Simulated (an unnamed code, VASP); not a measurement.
## ZrO2 in VASP and in the unnamed code

```xyz
3
Lattice="0.0424 2.5871 2.5871 2.5871 0.0424 2.5871 2.5871 2.5871 0.0424" Properties=species:S:1:pos:R:3 pbc="T T T"
Zr    0.0000    0.0000    0.0000
O     1.2997    1.2997    1.2997
O     3.9170    3.9170    3.9170
```

Change from the starting cell: shear_111 strain +2.5%.

Alike in both runs: task single point; functional r2SCAN; k mesh 8 × 8 × 8; no spin polarisation.

|  | VASP | unnamed code |
| --- | --- | --- |
| version | VASP 6.6.1 | unnamed code |
| potentials or method | VASP PAW PBE potentials, release 64 (Zr_sv, O) | plane waves, PAW |
| plane-wave cutoff (eV) | 520 | 500 |
| occupations | gaussian, width 0.01 eV | fixed |
| valence electrons in the cell | 24 | 24 |

```csv
,VASP,unnamed code,unnamed code less VASP
gap on the k mesh at the Fermi level (eV),3.80,3.81,+0.014
pressure (GPa),-5.6,-6.0,-0.34
"traceless stress, the component that is largest in VASP (GPa)",-1.07,-1.03,+0.033
```

VASP's potentials were made for PBE, not for r2SCAN.

Cost of the runs:

|  | VASP | unnamed code |
| --- | --- | --- |
| wall time | not given | 2.4 s |
| run on | 1 core | 2 threads |
| processor | Intel Xeon 6975P-C | Intel Xeon 6975P-C (Granite Rapids) |
| launch command | `mpirun -np 1 vasp_std > vasp.out` | `dft run input.yaml --threads 2 --pin off --max-ram 2211MiB --backend cpu --events-out ev --progress --plain --runs-dir out` |

Each time is that of a single run on a shared host, so it is rough. A time includes anything else that the run computed. The unnamed code was a development build.
